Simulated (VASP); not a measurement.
# Na (Fd-3m) in VASP: further runs

The runs below take Na through electric field gradients, with PBE.

All numbers are computed with VASP 6.6.1; they aren't measurements. Logs are shortened: lines on timing, memory, paths and dates and some standing lists are left out, and cuts for length are marked.

**1. The cell of the first run**

It takes space group Fd-3m (No. 227, cubic). The conventional cell has a = 7.524 Å, b = 7.524 Å, c = 7.524 Å, α = 90.00°, β = 90.00°, γ = 90.00°. Within 4.3 Å of Na (site symmetry -43m) lie 4 Na at 3.26 Å.

This isn't the form of Na at room conditions, which is bcc.

**2. Electric field gradients, PBE (53.24 Å³/atom)**

INCAR reads:

```
PREC = Accurate
ENCUT = 520
EDIFF = 1E-8
ISMEAR = -1
SIGMA = 0.03
LREAL = False
LASPH = True
NELM = 100
ALGO = Normal
ISIF = 2
LWAVE = False
LCHARG = False
GGA = PE
LEFG = True
NBANDS = 14
```

KPOINTS reads:

```
Automatic mesh
0
Gamma
  10 10 10
```

POSCAR reads:

```
Na
1.0
    0.0000000000      3.7619554434      3.7619554434
    3.7619554434      0.0000000000      3.7619554434
    3.7619554434      3.7619554434      0.0000000000
Na
2
Direct
    0.0000000000      0.0000000000      0.0000000000
    0.2500000000      0.2500000000      0.2500000000
```

Potentials or basis: VASP PAW PBE potentials, release 64 (Na_pv).

Command:

```console
cat potpaw_PBE.64/Na_pv/POTCAR > POTCAR
mpirun -np 1 vasp_std > vasp.out
```

OUTCAR:

```text
PREC = Accurate
   ENCUT = 520
   EDIFF = 1E-8
   ISMEAR = -1
   LREAL = False
   LASPH = True
   NELM = 100
   ISIF = 2
   GGA = PE

 ion  position               nearest neighbor table
   1  0.000  0.000  0.000-
   2  0.250  0.250  0.250-

  LATTYP: Found a face centered cubic cell.
 ALAT       =     7.5239108868

  Lattice vectors:

 A1 = (   0.0000000000,   3.7619554434,   3.7619554434)
 A2 = (   3.7619554434,   0.0000000000,   3.7619554434)
 A3 = (   3.7619554434,   3.7619554434,   0.0000000000)

Analysis of symmetry for initial positions (statically):
=====================================================================
 Subroutine PRICEL returns:
 Original cell was already a primitive cell.

 Routine SETGRP: Setting up the symmetry group for a
 face centered cubic supercell.

 Subroutine GETGRP returns: Found 48 space group operations
 (whereof 24 operations were pure point group operations)
 out of a pool of 48 trial point group operations.

The static configuration has the point symmetry T_d .
 The point group associated with its full space group is O_h .

Analysis of symmetry for dynamics (positions and initial velocities):
=====================================================================
 Subroutine PRICEL returns:
 Original cell was already a primitive cell.

 Routine SETGRP: Setting up the symmetry group for a
 face centered cubic supercell.

 Subroutine GETGRP returns: Found 48 space group operations
 (whereof 24 operations were pure point group operations)
 out of a pool of 48 trial point group operations.

The dynamic configuration has the point symmetry T_d .
 The point group associated with its full space group is O_h .

 Subroutine INISYM returns: Found 48 space group operations
 (whereof 24 operations are pure point group operations),
 and found     1 'primitive' translations

----------------------------------------------------------------------------------------

                                     Primitive cell

  volume of cell :     106.4807

  direct lattice vectors                    reciprocal lattice vectors
     0.000000000  3.761955443  3.761955443    -0.132909602  0.132909602  0.132909602
     3.761955443  0.000000000  3.761955443     0.132909602 -0.132909602  0.132909602
     3.761955443  3.761955443  0.000000000     0.132909602  0.132909602 -0.132909602

  length of vectors
     5.320208409  5.320208409  5.320208409     0.230206183  0.230206183  0.230206183

  position of ions in fractional coordinates (direct lattice)
     0.000000000  0.000000000  0.000000000
     0.250000000  0.250000000  0.250000000

  ion indices of the primitive-cell ions
   primitive index   ion index
                 1           1
                 2           2

----------------------------------------------------------------------------------------

 KPOINTS: Automatic mesh

Automatic generation of k-mesh.
 Grid dimensions read from file:
 generate k-points for:   10   10   10

 Generating k-lattice:

  Cartesian coordinates                     Fractional coordinates (reciprocal lattice)
    -0.013290960  0.013290960  0.013290960     0.100000000  0.000000000  0.000000000
     0.013290960 -0.013290960  0.013290960     0.000000000  0.100000000  0.000000000
     0.013290960  0.013290960 -0.013290960     0.000000000  0.000000000  0.100000000

  Length of vectors
     0.023020618  0.023020618  0.023020618

  Shift w.r.t. Gamma in fractional coordinates (k-lattice)
     0.000000000  0.000000000  0.000000000

 Subroutine IBZKPT returns following result:
 ===========================================

 Found     47 irreducible k-points:

 Following reciprocal coordinates:
            Coordinates               Weight
  0.000000  0.000000  0.000000      1.000000
  0.100000  0.000000  0.000000      8.000000
  0.200000  0.000000  0.000000      8.000000
  0.300000  0.000000  0.000000      8.000000
  0.400000  0.000000  0.000000      8.000000
  0.500000  0.000000  0.000000      4.000000
[... 16 lines left out ...]
  0.300000  0.300000  0.000000      6.000000
  0.400000  0.300000  0.000000     24.000000
 [... further k-points ...]
   k-points           NKPTS =     47   k-points in BZ     NKDIM =     47   number of bands    NBANDS=     14
   number of dos      NEDOS =    301   number of ions     NIONS =      2
   total plane-waves  NPLWV =  64000
   dimension x,y,z NGX =    40 NGY =   40 NGZ =   40
   dimension x,y,z NGXF=    80 NGYF=   80 NGZF=   80
   ions per type =               2
   NGX,Y,Z   is equivalent  to a cutoff of  12.50, 12.50, 12.50 a.u.
   NGXF,Y,Z  is equivalent  to a cutoff of  25.00, 25.00, 25.00 a.u.
 SYSTEM =  unknown system
   PREC   = accura    normal or accurate (medium, high low for compatibility)
   ISTART =      0    job   : 0-new  1-cont  2-samecut
   ICHARG =      2    charge: 1-file 2-atom 10-const
   ISPIN  =      1    spin polarized calculation?
   LNONCOLLINEAR =      F non collinear calculations
   LSORBIT =      F    spin-orbit coupling
   LASPH  =      T    aspherical Exc in radial PAW
   ENCUT  =  520.0 eV  38.22 Ry    6.18 a.u.   9.89  9.89  9.89*2*pi/ulx,y,z
   NELM   =    100;   NELMIN=  2; NELMDL= -5     # of ELM steps
   EDIFF  = 0.1E-07   stopping-criterion for ELM
   LREAL  =      F    real-space projection
   EDIFFG = 0.1E-06   stopping-criterion for IOM
   NSW    =      0    number of steps for IOM
   IBRION =     -1    ionic relax: 0-MD 1-quasi-New 2-CG
   NFREE  =      0    steps in history (QN), initial steepest desc. (CG)
   ISIF   =      2    stress and relaxation
   ISYM   =      2    0-nonsym 1-usesym 2-fastsym
   POTIM  = 0.5000    time-step for ionic-motion
   TEBEG  =    0.0;   TEEND  =   0.0 temperature during run
   PSTRESS=    0.0 pullay stress
   NELECT =      14.0000    total number of electrons
   NUPDOWN=      -1.0000    fix difference up-down
   EMIN   =  10.00;   EMAX   =-10.00  energy-range for DOS
   EFERMI =   0.00;   METHOD = LEGACY
   ISMEAR =    -1;   SIGMA  =   0.03  broadening in eV -4-tet -1-fermi 0-gaus
   EFERMI_NEDOS =   21; number of points for ismear=-14 and -15
   IALGO  =     38    algorithm
   IMIX   =      4    mixing-type and parameters
     AMIX     =   0.40;   BMIX     =  1.00
     AMIX_MAG =   1.60;   BMIX_MAG =  1.00
  volume/ion in A,a.u.               =      53.24       359.28
  Fermi-wavevector in a.u.,A,eV,Ry     =   0.832455  1.573111  9.428573  0.692981
  Thomas-Fermi vector in A             =   1.945513
   LORBIT       =      0    0 simple, 1 ext, 2 COOP (PROOUT), +10 PAW based schemes
   GGA     = PE    functional components
   LHFCALC =     F    Hartree Fock is set to
   AEXX    =    0.0000 exact exchange contribution
   IVDW    =     0    specifies the selected vdW correction
   LEPSILON=     F    determine dielectric tensor
   LRPA    =     F    only Hartree local field effects (RPA)
 non-spin polarized calculation
  energy-cutoff  :      520.00
  volume of cell :      106.48
 maximum number of plane-waves:      2884
   NGX = 19   NGY = 19   NGZ = 19

 number of electron      13.9999996 magnetization

 Free energy of the ion-electron system (eV)
  ---------------------------------------------------
  ext. energy  EPLUGINS =         0.00000000
  ---------------------------------------------------
  free energy    TOTEN  =        -1.94944461 eV

  energy without entropy =       -1.94677123  energy(sigma->0) =       -1.94810792

 E-fermi :  -0.5533     XC(G=0):  -5.5456

 val. band max:       -0.6157794194   @ k =  -0.3000   0.4000   0.1000
 cond. band min:      -0.5415957817   @ k =  -0.3000   0.4000   0.2000
 fundamental gap:      0.0741836378
 Fermi energy:        -0.5532811260

 k-point     1 :       0.0000    0.0000    0.0000
  band No.  band energies     occupation
      1     -25.9766      2.00000
      2     -25.9766      2.00000
      3     -25.9766      2.00000
      4     -25.9404      2.00000
      5     -25.9404      2.00000
      6     -25.9404      2.00000
      7      -3.1459      2.00000
      8       4.0877      0.00000
      9       4.0877      0.00000
     10       4.0877      0.00000
     11       4.4060      0.00000
     12       4.4060      0.00000
     13       4.4060      0.00000
     14       6.1386      0.00000
[... 375 lines left out ...]
 k-point    24 :       0.4000    0.3000    0.0000
  band No.  band energies     occupation
      1     -25.9829      2.00000
      2     -25.9827      2.00000
      3     -25.9672      2.00000
      4     -25.9505      2.00000
      5     -25.9346      2.00000
      6     -25.9343      2.00000
      7      -1.7893      2.00000
      8       1.1413      0.00000
      9       1.5227      0.00000
     10       2.1275      0.00000
     11       2.8045      0.00000
     12       3.5122      0.00000
     13       7.0316      0.00000
     14       7.5531      0.00000

 [... further k-points ...]
[... 5 lines left out ...]
  --------------------------------------------------------------------------------------
  -------------------------------------------------------------------------------------
  Total        0.0410018      0.0410018      0.0410018      0.0000000      0.0000000      0.0000000
  in kB        0.6169393      0.6169393      0.6169393      0.0000000      0.0000000      0.0000000
  external PRESSURE =       0.6169393 kB  Pullay stress =       0.0000000 kB

 VOLUME and BASIS-vectors are now :
 -----------------------------------------------------------------------------
  energy-cutoff  :      520.00
  volume of cell :      106.48
      direct lattice vectors                 reciprocal lattice vectors
     0.000000000  3.761955443  3.761955443    -0.132909602  0.132909602  0.132909602
     3.761955443  0.000000000  3.761955443     0.132909602 -0.132909602  0.132909602
     3.761955443  3.761955443  0.000000000     0.132909602  0.132909602 -0.132909602

 POSITION                                       TOTAL-FORCE (eV/Angst)
 -----------------------------------------------------------------------------------
      0.00000      0.00000      0.00000        -0.000000     -0.000000     -0.000000
      1.88098      1.88098      1.88098         0.000000      0.000000      0.000000
 -----------------------------------------------------------------------------------
    total drift:                               -0.000000     -0.000000      0.000000

  FREE ENERGIE OF THE ION-ELECTRON SYSTEM (eV)
  ---------------------------------------------------
  free  energy   TOTEN  =        -1.9494446092 eV

  energy  without entropy=       -1.9467712325  energy(sigma->0) =       -1.94810792

 Electric field gradients (V/A^2)
---------------------------------------------------------------------
 ion       V_xx      V_yy      V_zz      V_xy      V_xz      V_yz
---------------------------------------------------------------------
   1      -0.000     0.000    -0.000    -0.003    -0.003    -0.003
   2      -0.000     0.000    -0.000    -0.003    -0.003    -0.003
---------------------------------------------------------------------

 Electric field gradients after diagonalization (V/A^2)
 (convention: |V_zz| > |V_xx| > |V_yy|)
----------------------------------------------------------------------
 ion       V_xx      V_yy      V_zz     asymmetry (V_yy - V_xx)/ V_zz
----------------------------------------------------------------------
   1       0.003     0.003    -0.005       0.000
   2       0.003     0.003    -0.005       0.000
----------------------------------------------------------------------

           NMR quadrupolar parameters

 Cq : quadrupolar parameter    Cq=e*Q*V_zz/h
 eta: asymmetry parameters     (V_yy - V_xx)/ V_zz
 Q  : nuclear electric quadrupole moment in mb (millibarn)
----------------------------------------------------------------------
 ion       Cq(MHz)       eta       Q (mb)
----------------------------------------------------------------------
   1      -0.000       0.000       1.000
   2      -0.000       0.000       1.000
----------------------------------------------------------------------
```

Run time: 48 s. Hardware: 1 thread of Intel Xeon 8481C, shared host; peak memory 0.24 GiB.

Results:

| Property | Result |
| --- | --- |
| Free energy | -1.9494 eV |
| Pressure | 0.1 GPa |
| Band gap on the k mesh | zero (bands 7 and 8 overlap by 0.68 eV) |
| Largest electric field gradient by atom | under 0.05 V/Å² on every atom |

**3. Electric field gradients, PBE**

This run uses another cell than the first one, of 54.33 Å³/atom.

INCAR reads:

```
ALGO = Normal
EDIFF = 1E-8
ENCUT = 520
GGA = PE
ISIF = 2
ISMEAR = -1
LASPH = T
LCHARG = F
LEFG = T
LREAL = F
LWAVE = F
NBANDS = 14
NELM = 100
PREC = Accurate
SIGMA = 0.03
```

KPOINTS reads:

```
k-points
0
Gamma
  10 10 10
```

POSCAR reads:

```
Na
1.0
    0.0000000000      3.7873748323      3.7873748323
    3.7873748323      0.0000000000      3.7873748323
    3.7873748323      3.7873748323      0.0000000000
Na
2
Direct
    0.0000000000      0.0000000000      0.0000000000
    0.2500000000      0.2500000000      0.2500000000
```

Potentials or basis: VASP PAW PBE potentials, release 64 (Na_pv).

Command:

```console
cat potpaw_PBE.64/Na_pv/POTCAR > POTCAR
mpirun -np 1 vasp_std > vasp.out
```

OUTCAR:

```text
EDIFF = 1E-8
   ENCUT = 520
   GGA = PE
   ISIF = 2
   ISMEAR = -1
   LASPH = T
   LREAL = F
   NELM = 100
   PREC = Accurate

 ion  position               nearest neighbor table
   1  0.000  0.000  0.000-
   2  0.250  0.250  0.250-

  LATTYP: Found a face centered cubic cell.
 ALAT       =     7.5747496646

  Lattice vectors:

 A1 = (   0.0000000000,   3.7873748323,   3.7873748323)
 A2 = (   3.7873748323,   0.0000000000,   3.7873748323)
 A3 = (   3.7873748323,   3.7873748323,   0.0000000000)

Analysis of symmetry for initial positions (statically):
[... 620 lines left out ...]

  energy  without entropy=       -1.9473197914  energy(sigma->0) =       -1.94863722

 Electric field gradients (V/A^2)
---------------------------------------------------------------------
 ion       V_xx      V_yy      V_zz      V_xy      V_xz      V_yz
---------------------------------------------------------------------
   1      -0.000     0.000     0.000    -0.003    -0.003    -0.003
   2      -0.000     0.000     0.000    -0.003    -0.003    -0.003
---------------------------------------------------------------------

 Electric field gradients after diagonalization (V/A^2)
 (convention: |V_zz| > |V_xx| > |V_yy|)
----------------------------------------------------------------------
 ion       V_xx      V_yy      V_zz     asymmetry (V_yy - V_xx)/ V_zz
----------------------------------------------------------------------
   1       0.003     0.003    -0.007       0.000
   2       0.003     0.003    -0.007       0.000
----------------------------------------------------------------------

           NMR quadrupolar parameters

 Cq : quadrupolar parameter    Cq=e*Q*V_zz/h
 eta: asymmetry parameters     (V_yy - V_xx)/ V_zz
 Q  : nuclear electric quadrupole moment in mb (millibarn)
----------------------------------------------------------------------
 ion       Cq(MHz)       eta       Q (mb)
----------------------------------------------------------------------
   1      -0.000       0.000       1.000
   2      -0.000       0.000       1.000
----------------------------------------------------------------------
```

stdout:

```text
POSCAR found type information on POSCAR Na
 POSCAR found :  1 types and       2 ions
 scaLAPACK will be used
 LDA part: xc-table for (Slater+PW92), standard interpolation
 POSCAR, INCAR and KPOINTS ok, starting setup
 FFT: planning ... GRIDC
 FFT: planning ... GRID_SOFT
 FFT: planning ... GRID
 WAVECAR not read
 entering main loop
ion   1

ion   2
```

Run time: 58 s. Hardware: 1 thread of Intel Xeon (Emerald Rapids), shared host; peak memory 0.25 GiB.

Results:

| Quantity | Value |
| --- | --- |
| Free energy | -1.9500 eV |
| Pressure | 0.0 GPa |
| Band gap on the k mesh | zero (bands 7 and 8 overlap by 0.65 eV) |
| Largest electric field gradient by atom | under 0.05 V/Å² on every atom |

Levels at points of the mesh, in eV from the Fermi level:
| k point | band 5 | band 6 | band 7 | band 8 | band 9 | band 10 |
| --- | --- | --- | --- | --- | --- | --- |
| (0.00, 0.00, 0.00) | -25.38 | -25.38 | -2.55 | 4.58 | 4.58 | 4.58 |
| (0.50, 0.00, 0.00) | -25.38 | -25.38 | -0.82 | -0.30 | 3.85 | 3.85 |
| (0.50, 0.50, 0.00) | -25.38 | -25.38 | 0.04 | 0.04 | 2.39 | 2.39 |

(Continued in part 2 of 2.)

The gap in the log of VASP goes by the Fermi energy; the results here count the filled bands.